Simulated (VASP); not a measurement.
Set up this calculation in VASP 6.6.1, as the native input.

```
Task                   : single point
Functional             : PBE
Potentials or basis    : VASP PAW PBE potentials, release 64 (Cs_sv, B)
Cutoff                 : 500 eV
k mesh                 : 18 × 18 × 10
Occupations            : gaussian, width 0.1 eV
Spin                   : no spin polarisation
Dipole correction      : no
Further INCAR settings : ALGO = Normal; EDIFF = 1e-06; NBANDS = 13
```

The structure of CsB lies in POSCAR:

```
CsB
1.0
    4.5157409270      0.0000000000      0.0000000000
   -2.2578704635      3.9107463597      0.0000000000
    0.0000000000      0.0000000000      4.2987790241
Cs B
1 1
Direct
    0.6666666667      0.3333333333      0.5000000000
    0.3333333333      0.6666666667      0.0000000000
```

The cell was generated, and may not be a known phase.

One way to write it, as run:

INCAR

```
PREC = Accurate ; ENCUT = 500
EDIFF = 1E-6 ; ISMEAR = 0
SIGMA = 0.1 ; LREAL = F
LASPH = T ; NELM = 120
ALGO = Normal ; ISIF = 2
LWAVE = F ; LCHARG = F
GGA = PE ; NBANDS = 13
GGA_COMPAT = F
```

KPOINTS

```
Automatic mesh
0
Gamma
  18 18 10
```

Potentials or basis: VASP PAW PBE potentials, release 64 (Cs_sv, B).

Launch:

```bash
$ cat potpaw_PBE.64/Cs_sv/POTCAR potpaw_PBE.64/B/POTCAR > POTCAR
$ mpirun -np 1 vasp_std > vasp.out
```

It gave:

| Quantity | Value |
| --- | --- |
| Pressure | 0.1 GPa |
| Band gap on the k mesh | zero (bands 6 and 7 overlap by 0.87 eV) |

Caveat: spin-orbit coupling is left out, which moves the levels of the heavy elements.

It took 3.4 min on 1 thread of Intel Xeon 8259CL, on a shared host, peak memory 0.34 GiB.
